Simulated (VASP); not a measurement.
Input of a VASP 6.6.1 run:

The input POSCAR:

```
HfO2
1.0
    0.0000000000      2.5583229806      2.5583229806
    2.5583229806      0.0000000000      2.5583229806
    2.5583229806      2.5583229806      0.0000000000
Hf O
1 2
Direct
    0.0000000000      0.0000000000      0.0000000000
    0.2500000000      0.2500000000      0.2500000000
    0.7500000000      0.7500000000      0.7500000000
```

The input INCAR.step1:

```
PREC = Accurate
ENCUT = 660
ISMEAR = 0
SIGMA = 0.05
LREAL = F
LASPH = T
NELM = 120
NBANDS = 18
GGA = PE
ALGO = Normal
EDIFF = 1E-5
LWAVE = T
LCHARG = F
GGA_COMPAT = F
```

The input INCAR.step2:

```
PREC = Accurate
ENCUT = 660
EDIFF = 1E-6
ISMEAR = 0
SIGMA = 0.05
LREAL = F
LASPH = T
NELM = 120
ALGO = Normal
ISIF = 2
LWAVE = F
LCHARG = T
METAGGA = R2SCAN
LMIXTAU = T
IVDW = 13
VDW_S6 = 1.0
VDW_S8 = 0.6018749
VDW_A1 = 0.51559235
VDW_A2 = 5.77342911
LELF = T
LVHAR = T
NBANDS = 18
ISTART = 1
GGA_COMPAT = F
```

Contents of KPOINTS:

```
Automatic mesh
0
Gamma
  8 8 8
```

Potentials or basis: VASP PAW PBE potentials, release 64 (Hf_pv, O).

The run is started by

```bash
$ cat potpaw_PBE.64/Hf_pv/POTCAR potpaw_PBE.64/O/POTCAR > POTCAR
$ cp INCAR.step1 INCAR
$ mpirun -np 1 vasp_std > vasp.out
$ cp INCAR.step2 INCAR
$ mpirun -np 1 vasp_std > vasp.out
```

**Question.** Estimate the band gap on the k mesh.

**Answer.** 4.22 eV.

**Question.** Predict the pressure.

**Answer.** -13.7 GPa.

Caveat: the cell stands under tension; the PAW data sets were made with another functional, which shifts forces and pressure a little; spin-orbit coupling is left out, which moves the levels of the heavy elements. A k mesh can miss the band edges.

Timing: the r2SCAN+D4 single point behind this (3 atoms in its input) took 2.8 min of wall time on one MPI rank of Intel Xeon 8481C. The host was shared with other jobs.
